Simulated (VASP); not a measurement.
Fe: single point with PBEsol

Fe, a slab with vacuum:

```
Fe
1.0
     2.41459    0.00000    0.00000
    -0.80486    2.27650    0.00000
     0.00000    0.00000   23.88600
Fe
5
Cartesian
  0.0000 0.0000 8.0191
  0.8049 1.1382 9.9759
  0.0000 0.0000 11.9430
  0.8049 1.1382 13.9101
  0.0000 0.0000 15.8669
```

```json
{
 "Program": "VASP 6.6.1",
 "Task": "single point",
 "Functional": "PBEsol",
 "Potentials or basis": "VASP PAW PBE potentials, release 64 (Fe)",
 "Cutoff": "520 eV",
 "k mesh": "18 × 18 × 1",
 "Occupations": "fermi-dirac, width 0.1 eV",
 "Spin": "collinear spin, ferromagnetic start",
 "Starting moments": "[2.5, 2.5, 2.5, 2.5, 2.5] μB",
 "Dipole correction": "yes",
 "Electric field (eV/Å)": "-0.2 eV/Å",
 "Further INCAR settings": "ALGO = Normal; EDIFF = 1e-06; NBANDS = 32; EFIELD = -0.2"
}
```

The largest force is 0.007 eV/Å and the net moment is 11.31 μB per cell. The site moments are Fe +2.42, +2.13, +2.05 (each value once) μB and the valence electrons inside the program's atomic spheres are Fe 7.18, 7.38, 7.39 (each value once).

Forces in eV/Å, atoms in the order of the input:
```
Fe   0.000  0.000 -0.007
Fe   0.000  0.000  0.002
Fe   0.000  0.000  0.004
Fe   0.000  0.000  0.005
Fe   0.000  0.000 -0.003
```

Levels at points of the mesh, in eV from the Fermi level:
Spin up:
| k point | band 23 | band 24 | band 25 | band 26 | band 27 | band 28 |
| --- | --- | --- | --- | --- | --- | --- |
| (0.00, 0.00, 0.00) | -1.05 | -1.03 | -0.96 | -0.91 | -0.87 | -0.45 |
| (0.50, 0.00, 0.00) | -0.46 | -0.18 | 0.15 | 0.75 | 1.26 | 1.79 |
| (0.50, 0.50, 0.00) | 0.37 | 0.44 | 0.47 | 1.08 | 2.78 | 4.80 |
Spin down:
```csv
k point,band 11,band 12,band 13,band 14,band 15,band 16,band 17,band 18,band 19,band 20
"(0.00, 0.00, 0.00)",-0.72,-0.62,-0.49,-0.45,-0.38,0.09,0.28,0.62,1.13,1.23
"(0.50, 0.00, 0.00)",-1.14,-0.72,-0.34,0.52,1.11,1.26,1.30,1.36,1.52,1.53
"(0.50, 0.50, 0.00)",-0.82,0.08,0.82,0.89,0.89,1.26,1.31,1.56,1.80,2.06
```

It took 55 min on 1 thread of AMD EPYC 9755 128-Core Processor, on a shared host, peak memory 0.61 GiB.

Caveat: the PAW data sets were made with another functional, which shifts forces and pressure a little.
